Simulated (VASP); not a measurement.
CuO: single point with LDA+U

CuO:

```xyz
4
Lattice="2.3418 -1.7113 0.0000 2.3418 1.7113 0.0000 -0.8500 0.0000 5.0579" Properties=species:S:1:pos:R:3 pbc="T T T"
Cu    1.1709    0.8556    0.0000
Cu    0.7459   -0.8556    2.5289
O     2.1293   -0.2793    1.2645
O     1.7043    0.2793    3.7934
```

```json
{"Program": "VASP 6.6.1", "Task": "single point", "Functional": "LDA", "Potentials or basis": "VASP PAW LDA potentials, release 64 (Cu, O)", "Cutoff": "600 eV", "k mesh": "7 × 7 × 4", "Occupations": "gaussian, width 0.05 eV", "Spin": "collinear spin, ferromagnetic start", "Starting moments": "[0.6, 0.6, 0.36, 0.36] μB", "Fixed moment": "1.8 μB", "Hubbard terms": "Cu d U = 4.0 eV"}
```

| Item | Value |
| --- | --- |
| Pressure | -10.9 GPa |
| Largest force | 0.311 eV/Å |
| Net moment | 1.80 μB per cell |
| Site moments | Cu +0.57; O +0.29 μB |
| Valence electrons inside the program's atomic spheres | Cu 9.95; O 4.94 |

Forces in eV/Å, atoms in the order of the input:
```
Cu   0.000  0.000  0.000
Cu   0.000  0.000  0.000
O    0.000  0.311  0.000
O    0.000 -0.311  0.000
```

Stress tensor (GPa, compression positive):
```
-12.44   0.00   2.03
  0.00  -7.44   0.00
  2.03   0.00 -12.91
```

Eigenvalues of the final occupation matrices:
```csv
site,spin,trace,eigenvalues
site 1 d,1,4.89,0.96 0.97 0.97 0.98 1.01
site 1 d,2,4.32,0.47 0.95 0.96 0.96 0.97
site 2 d,1,4.89,0.96 0.97 0.97 0.98 1.01
site 2 d,2,4.32,0.47 0.95 0.96 0.96 0.97
```

It took 4.1 min on 1 thread of Oxide Virtual Turin-like Processor, on a shared host, peak memory 0.21 GiB.

Caveat: the stress differs along the axes, from -13 to -7 GPa; the total moment is fixed, so each spin has its own Fermi level and the state may be an excited one. The state reached can hang on the start; a lower one may exist.
